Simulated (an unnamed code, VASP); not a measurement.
GaAs in VASP and in the unnamed code

Contents of INCAR:

```
PREC = Accurate
ENCUT = 520
EDIFF = 1E-7
ISMEAR = -1
SIGMA = 0.02
LREAL = F
LASPH = T
NELM = 100
ALGO = Normal
ISIF = 2
LWAVE = F
LCHARG = F
LDIPOL = T
IDIPOL = 3
DIPOL = 0.5 0.5 0.500
GGA = PE
IBRION = 2
NSW = 32
EDIFFG = -0.01
```

File KPOINTS:

```
regular mesh
0
Gamma
  8 5 1
```

POSCAR

```
GaAs
1.0
    4.0620561046      0.0000000000      0.0000000000
    0.0000000000      5.7446148342      0.0000000000
    0.0000000000      0.0000000000     18.0310000000
Ga As
2 2
Direct
    0.0000000000      0.8377990090      0.4839324586
    0.5000000000      0.3378020738      0.5160683912
    0.5000000000      0.6621985434      0.4299941212
    0.0000000000      0.1622003738      0.5700050290
```

Input for the unnamed code:

```yaml
crystal:
  lattice:
    - [4.0620561046, 0.0, 0.0]
    - [0.0, 5.7446148342, 0.0]
    - [0.0, 0.0, 18.031]
  atoms:
    - { symbol: Ga, position: [0.0, 0.837799009, 0.4839324586] }
    - { symbol: As, position: [0.5, 0.6621985434, 0.4299941212] }
    - { symbol: Ga, position: [0.5, 0.3378020738, 0.5160683912] }
    - { symbol: As, position: [0.0, 0.1622003738, 0.570005029] }
kpoints:
  mp_grid: { grid: [8, 5, 1] }
scf:
  occupations: { method: fermi_dirac, width: 0.02 }
hamiltonian:
  xc: pbe
  pseudopotentials: { kind: all_electron, lapw: { basis_error: 0.001 } }
output:
  forces: true
  stress: true
  eigenvalues: true
relax:
  f_tol: 0.01
  max_steps: 12
efield:
  axis: 3
  amplitude: 0
  dipole_correction: true
```

Alike in both runs: task relaxation of the atoms; functional PBE; k mesh 8 × 5 × 1; occupations fermi-dirac, width 0.02 eV; no spin polarisation.

```csv
,VASP,unnamed code
version,VASP 6.6.1,unnamed code
potentials or method,"VASP PAW PBE potentials, release 64 (Ga_d, As), cutoff 520 eV","all-electron LAPW, scalar-relativistic"
```

The unnamed code gave:

```
gap on the k mesh at the Fermi level, each at its own relaxed structure (eV) : 1.51
```

**Question.** Which values does VASP return?

**Answer.** gap on the k mesh at the Fermi level, each at its own relaxed structure (eV): 1.49.

The unnamed code ran all-electron here, and VASP with PAW potentials.

Run times:

|  | VASP | unnamed code |
| --- | --- | --- |
| wall time | not given | 7.2 min |
| run on | 1 core | 1 thread |
| processor | virtual AMD Turin | Arm Neoverse V2 |
| launch command | `mpirun -np 1 vasp_std > vasp.out` | `dft run input.yaml --threads 1 --pin off --max-ram 3584MiB --backend cpu --events-out ev --progress --plain --runs-dir out` |

Each run was timed once on a shared host, so it is rough. The unnamed code's time covers its whole relaxation, of 2 steps. The unnamed code was a development build.
